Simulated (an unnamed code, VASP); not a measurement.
# Two plane-wave programs on Sr4AgRu

```
Sr Ag Ru
1.0
     5.48439    0.00000    0.00000
    -2.74220    4.74962    0.00000
     0.00000    0.00000    6.93453
Sr Ag Ru
4 1 1
Direct
  0.33333 0.66667 0.76179
  0.33333 0.66667 0.23821
  0.66667 0.33333 0.23821
  0.66667 0.33333 0.76179
  0.00000 0.00000 0.50000
  0.00000 0.00000 0.00000
```

Alike in both runs: functional PBE; k mesh 6 × 6 × 4; occupations gaussian, width 0.1 eV; no spin polarisation.

The unnamed code relaxed the structure, and its values are those at the end. VASP's run is a single point on that final structure, the one shown.

|  | VASP | unnamed code |
| --- | --- | --- |
| version | VASP 6.6.1 | unnamed code |
| potentials or method | VASP PAW PBE potentials, release 64 (Sr_sv, Ag, Ru_pv) | scalar-relativistic, plane waves, PAW |
| plane-wave cutoff (eV) | 520 | 420 |
| valence electrons in the cell | 65 | 75 |

```tsv
	VASP	unnamed code	unnamed code less VASP
gap on the k mesh at the Fermi level (eV)	none	none	-
pressure (GPa)	0.1	-0.1	-0.12
rms of the force components (eV/Å)	0.003	0.004	+0.0011
```

A gap of «none» marks a metal or a gap that the smearing closes. VASP's potentials hold 65 valence electrons a cell and the unnamed code's 75, so a difference there can come from the potentials and not from the codes.

Run times:

- unnamed code: 24 s of wall time on 1 thread of an Intel Xeon 6975P-C (Granite Rapids), started by `dft run input.yaml --threads 1 --pin off --max-ram 2560MiB --backend cpu --events-out ev --progress --plain --runs-dir out`.

Each time is that of a single run on a shared host, so it is rough. The unnamed code's time covers its whole relaxation, of 4 steps. The unnamed code was a development build.
